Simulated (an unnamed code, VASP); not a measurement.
**CuAu in VASP and in the unnamed code**

INCAR

```
SYSTEM = CuAu
PREC     = Accurate       ! precision mode
ENCUT    = 600            ! plane-wave cutoff, eV
EDIFF    = 1E-6           ! SCF threshold, eV
ISMEAR   = 0              ! smearing method
SIGMA    = 0.15           ! smearing width, eV
LREAL    = .FALSE.        ! projectors in reciprocal space
LASPH    = .TRUE.         ! aspherical terms in the spheres
NELM     = 120            ! most SCF steps
ALGO     = Normal         ! electronic algorithm
ISIF     = 2              ! what is computed and relaxed
LWAVE    = .FALSE.        ! write WAVECAR
LCHARG   = .FALSE.        ! write CHGCAR
GGA      = PS             ! functional
NBANDS   = 18             ! bands
GGA_COMPAT= .FALSE.
```

KPOINTS

```
Automatic mesh
0
G
  18 18 14
  0 0 0
```

POSCAR

```
CuAu
1.0
    2.8000000000      0.0000000000      0.0000000000
    0.0000000000      2.8000000000      0.0000000000
    0.0000000000      0.0000000000      3.6700000000
Cu Au
1 1
Direct
    0.5000000000      0.5000000000      0.5000000000
    0.0000000000      0.0000000000     -0.0408719346
```

Input for the unnamed code:

```yaml
crystal:
  lattice:
    - [2.8, 0.0, 0.0]
    - [0.0, 2.8, 0.0]
    - [0.0, 0.0, 3.67]
  atoms:
    - { symbol: Cu, position: [0.5, 0.5, 0.5] }
    - { symbol: Au, position: [0.0, 0.0, -0.0408719346] }
basis:
  ecutwfc: 420
kpoints:
  mp_grid: { grid: [18, 18, 14] }
hamiltonian:
  xc: pbesol
scf:
  occupations: { method: gaussian, width: 0.15 }
output:
  forces: true
  stress: true
  eigenvalues: true
  write_density: true
  write_potential: true
  elf: true
  volumetric_format: npy
```

Alike in both runs: task single point; functional PBEsol; k mesh 18 × 18 × 14; occupations gaussian, width 0.15 eV; no spin polarisation.

```csv
,VASP,unnamed code
version,VASP 6.6.1,unnamed code
potentials or method,"VASP PAW PBE potentials, release 64 (Cu, Au)","scalar-relativistic, plane waves, PAW"
plane-wave cutoff (eV),600,420
valence electrons in the cell,22,38
```

|  | VASP | unnamed code | unnamed code less VASP |
| --- | --- | --- | --- |
| gap on the k mesh at the Fermi level (eV) | none | none | - |
| pressure (GPa) | 0.2 | 0.2 | -0.03 |
| traceless stress, the component that is largest in VASP (GPa) | -0.83 | -0.88 | -0.051 |
| rms of the force components (eV/Å) | 0.598 | 0.599 | +0.0004 |

VASP's potentials were made for PBE, not for PBEsol. Atom by atom the forces differ by 0.000 eV/Å (rms over components). A gap of «none» marks a metal or a gap that the smearing closes. VASP's potentials hold 22 valence electrons a cell and the unnamed code's 38, so a difference there can come from the potentials and not from the codes.

Spin-orbit coupling is off throughout.

Time and hardware:

|  | VASP | unnamed code |
| --- | --- | --- |
| wall time | not given | 30 s |
| run on | 1 core | 1 thread |
| processor | virtual AMD Turin | Arm Neoverse V2 |
| launch command | `mpirun -np 1 vasp_std > vasp.out` | `dft run input.yaml --threads 1 --pin off --max-ram 2560MiB --backend cpu --events-out ev --progress --plain --runs-dir out` |

Each time is that of a single run on a shared host, so it is rough. A run may also have computed things that aren't shown. The unnamed code was a development build. These times show the scale of the cost.
